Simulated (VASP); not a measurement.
Crystal: As.

```
As
1.0
     1.89445    1.09376    3.36547
    -1.89445    1.09376    3.36547
     0.00000   -2.18752    3.36547
As
2
Cartesian
  0.0000 0.0000 7.7751
  0.0000 0.0000 2.3213
```

| Item | Value |
| --- | --- |
| Program | VASP 6.6.1 |
| Task | relaxation of cell and atoms |
| Functional | r2SCAN |
| Dispersion | rVV10 |
| Potentials or basis | VASP PAW PBE potentials, release 64 (As) |
| Cutoff | 600 eV |
| k mesh | 8 × 8 × 8 |
| Occupations | fermi-dirac, width 0.02 eV |
| Spin | no spin polarisation |

At the start: pressure 0.9 GPa; volume 20.92 Å³/atom.

Task: Where does the relaxation end?

Result: Over 17 steps the energy falls by 8.6 meV/atom and the volume is 21.89 Å³/atom (+4.6 %); space group R-3m (No. 166, to 0.1 Å) before and after.

Step by step:
| step | energy change (eV) | largest force (eV/Å) | pressure (GPa) | volume (Å³) |
| --- | --- | --- | --- | --- |
| 1 | 0.0000 | 0.1715 | 0.85 | 41.84 |
| 2 | -0.0064 | 0.1451 | 0.04 | 42.52 |
| 3 | -0.0096 | 0.1068 | -1.08 | 43.56 |
| 4 | -0.0131 | 0.0213 | -0.66 | 43.58 |
| 5 | -0.0153 | 0.1076 | -0.03 | 43.61 |
| 6 | -0.0153 | 0.1239 | 0.05 | 43.62 |
| 7 | -0.0165 | 0.0699 | 0.03 | 43.64 |
| 8 | -0.0171 | 0.0159 | 0.00 | 43.68 |
| 9 | -0.0171 | 0.0144 | 0.00 | 43.68 |
| 10 | -0.0171 | 0.0025 | 0.01 | 43.67 |
| 11 | -0.0171 | 0.0092 | 0.01 | 43.68 |
| 12 | -0.0171 | 0.0061 | 0.02 | 43.68 |
| 13 | -0.0171 | 0.0015 | 0.05 | 43.70 |
| 14 | -0.0171 | 0.0068 | 0.08 | 43.70 |
| 15 | -0.0171 | 0.0054 | 0.07 | 43.71 |
| 16 | -0.0171 | 0.0041 | 0.04 | 43.73 |
| 17 | -0.0171 | 0.0023 | 0.01 | 43.77 |

Final structure:
```xyz
2
Lattice="1.8841 1.0878 3.5597 -1.8841 1.0878 3.5597 0.0000 -2.1756 3.5597" Properties=species:S:1:pos:R:3 pbc="T T T"
As    0.0000    0.0000    8.2623
As    0.0000    0.0000    2.4168
```

Caveat: the PAW data sets were made with another functional, which shifts forces and pressure a little.

Timing: the VASP run behind this (2 atoms in its input) took 19 min on one MPI rank of Intel Xeon Platinum 8488C (Sapphire Rapids). The command was `mpirun -np 1 vasp_std > vasp.out`. The host was shared with other jobs, which can slow a run.
